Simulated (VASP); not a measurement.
Crystal: AgBr.

```
Ag Br
1.0
     0.00000    2.82149    2.82149
     2.82149    0.00000    2.82149
     2.82149    2.82149    0.00000
Ag Br
1 1
Direct
  0.00000 0.00000 0.00000
  0.50000 0.50000 0.50000
```

```yaml
Program: VASP 6.6.1
Task: relaxation of cell and atoms
Functional: r2SCAN
Potentials_or_basis: VASP PAW PBE potentials, release 64 (Ag, Br)
Cutoff: 650 eV
k_mesh: 9 × 9 × 9
Occupations: gaussian, width 0.03 eV
Spin: no spin polarisation
```

At the start: pressure 4.1 GPa; volume 22.46 Å³/atom.

Task: Where does the relaxation end?

Result: Over 8 steps the energy falls by 20.8 meV/atom and the volume is 24.19 Å³/atom (+7.7 %); space group Fm-3m (No. 225, to 0.1 Å) before and after.

Step by step:
```csv
step,energy change (eV),largest force (eV/Å),pressure (GPa),volume (Å³)
1,0.0000,0.0000,4.11,44.92
2,-0.0402,0.0000,-0.40,48.78
3,-0.0407,0.0000,0.02,48.34
4,-0.0407,0.0000,-0.05,48.41
5,-0.0407,0.0000,0.00,48.36
6,-0.0416,0.0000,0.02,48.36
7,-0.0416,0.0000,0.00,48.38
8,-0.0416,0.0000,0.00,48.38
```

Final structure:
```
Ag Br
1.0
     0.00000    2.89200    2.89200
     2.89200    0.00000    2.89200
     2.89200    2.89200    0.00000
Ag Br
1 1
Direct
  0.00000 0.00000 0.00000
  0.50000 0.50000 0.50000
```

Caveat: the PAW data sets were made with another functional, which shifts forces and pressure a little.

Run time: the r2SCAN cell relaxation behind this (2 atoms in its input) took 4.2 min (wall time) on 2 MPI ranks of Intel Xeon 6975P-C (Granite Rapids). Command: `mpirun -np 2 vasp_std > vasp.out`. The host was shared with other jobs, which can slow a run.
